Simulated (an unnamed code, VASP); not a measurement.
## TaO3: VASP beside the unnamed code

```
CELL_PARAMETERS angstrom
3.02835 0.00000 0.00000
-1.51418 2.62263 0.00000
0.00000 0.00000 19.25258
ATOMIC_POSITIONS crystal
Ta 0.00000 0.00000 0.26627
O 0.33333 0.66667 0.32477
O 0.66667 0.33333 0.20776
O 0.88889 0.11111 0.36320
```

Alike in both runs: task single point; functional PBE; dispersion D3(BJ); k mesh 9 × 9 × 1; occupations gaussian, width 0.1 eV; collinear spin.

|  | VASP | unnamed code |
| --- | --- | --- |
| version | VASP 6.6.1 | unnamed code |
| potentials or method | VASP PAW PBE potentials, release 64 (Ta_pv, O) | scalar-relativistic, plane waves, PAW |
| plane-wave cutoff (eV) | 520 | 420 |
| valence electrons in the cell | 29 | 31 |

The unnamed code gave:

- gap on the k mesh at the Fermi level (eV): none
- rms of the force components (eV/Å): 0.929
- net moment per atom (μB): 0.10
- size of the moment on the site where the two differ most (μB): 0.05

**Question.** Estimate VASP's values.

**Answer.** gap on the k mesh at the Fermi level (eV): none; rms of the force components (eV/Å): 0.902; net moment per atom (μB): 0.10; size of the moment on the site where the two differ most (μB): 0.11.

Site moments also hang on the region over which each program counts them. Atom by atom the forces differ by 0.094 eV/Å (rms over components). A gap of «none» marks a metal or a gap that the smearing closes. VASP's potentials hold 29 valence electrons a cell and the unnamed code's 31, so a difference there can come from the potentials and not from the codes.

Neither program's run includes spin-orbit coupling.

Time and hardware:

|  | VASP | unnamed code |
| --- | --- | --- |
| wall time | not given | 21 s |
| run on | 1 core | 1 thread |
| processor | virtual AMD Turin | Arm Neoverse V1 |
| launch command | `mpirun -np 1 vasp_std > vasp.out` | `dft run input.yaml --threads 1 --pin off --max-ram 3072MiB --backend cpu --events-out ev --progress --plain --runs-dir out` |

Each run was timed once on a shared host, so it is rough. A time includes anything else that the run computed. The unnamed code was a development build. These times show the scale of the cost.
